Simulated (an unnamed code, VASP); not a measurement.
## AlNi in VASP and in the unnamed code

```xyz
2
Lattice="2.7447 0.0000 0.0000 0.0000 2.7447 0.0000 0.0000 0.0000 2.7447" Properties=species:S:1:pos:R:3 pbc="T T T"
Al    1.3724    1.3724    1.3724
Ni    0.0000    0.0000    0.0000
```

Alike in both runs: task single point; functional LDA; k mesh 14 × 14 × 14; occupations gaussian, width 0.1 eV; no spin polarisation.

|  | VASP | unnamed code |
| --- | --- | --- |
| version | VASP 6.6.1 | unnamed code |
| potentials or method | VASP PAW LDA potentials, release 64 (Al, Ni) | scalar-relativistic, plane waves, PAW |
| plane-wave cutoff (eV) | 600 | 420 |
| valence electrons in the cell | 13 | 21 |

```tsv
	VASP	unnamed code	unnamed code less VASP
gap on the k mesh at the Fermi level (eV)	none	none	-
pressure (GPa)	22.0	21.5	-0.52
```

The unnamed code warns that its potentials were made for another functional, while VASP's fit it. LDA's correlation is that of Perdew and Zunger in VASP and of Perdew and Wang (1992) in the unnamed code. A gap of «none» marks a metal or a gap that the smearing closes. VASP's potentials hold 13 valence electrons a cell and the unnamed code's 21, so a difference there can come from the potentials and not from the codes.

Time and hardware:

- unnamed code: 1.8 s of wall time on 4 threads of an Intel Xeon Platinum 8259CL (Skylake/Cascade Lake), started by `dft run input.yaml --threads 4 --pin off --max-ram 10240MiB --backend cpu --events-out ev --progress --plain --runs-dir out`.

Each time is that of a single run on a shared host, so it is rough. A time includes anything else that the run computed. The unnamed code was a development build. These times show the scale of the cost.
